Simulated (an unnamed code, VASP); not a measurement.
Si4Ge3 in VASP and in the unnamed code

```xyz
7
Lattice="5.1508 0.0000 0.0000 0.0000 5.1508 0.0000 0.0000 0.0000 5.1508" Properties=species:S:1:pos:R:3 pbc="T T T"
Si    3.5285    3.5285    3.5285
Si    1.6223    1.6223    3.5285
Si    1.6223    3.5285    1.6223
Si    3.5285    1.6223    1.6223
Ge    0.0000    0.0000    2.5754
Ge    2.5754    0.0000    0.0000
Ge    0.0000    2.5754    0.0000
```

Change from the starting cell: species swapped into the Ge3As4 type (P-43m, No. 215).

Alike in both runs: functional PBE; k mesh 3 × 3 × 3; occupations gaussian, width 0.2 eV; no spin polarisation.

The unnamed code relaxed the structure, and its values are those at the end. VASP's run is a single point on that final structure, the one shown.

|  | VASP | unnamed code |
| --- | --- | --- |
| version | VASP 6.6.1 | unnamed code |
| potentials or method | VASP PAW PBE potentials, release 64 (Si, Ge_d) | scalar-relativistic, plane waves, PAW |
| plane-wave cutoff (eV) | 500 | 420 |
| valence electrons in the cell | 58 | 58 |

```csv
,VASP,unnamed code,unnamed code less VASP
gap on the k mesh at the Fermi level (eV),none,none,-
pressure (GPa),-0.1,0.0,+0.08
```

A gap of «none» marks a metal or a gap that the smearing closes. The functional is the same, so the differences come from potentials, cutoffs and numerics.

The k mesh is coarse, so the values compare programs but aren't converged.

How long it took:

- unnamed code: 18 s of wall time on 1 thread of an Intel Xeon Platinum 8259CL (Skylake/Cascade Lake), started by `dft run input.yaml --threads 1 --pin off --max-ram 2560MiB --backend cpu --events-out ev --progress --plain --runs-dir out`.

Each time is that of a single run on a host shared with other jobs, which can slow it. The unnamed code's time covers its whole relaxation, of 8 steps. The unnamed code was a development build.
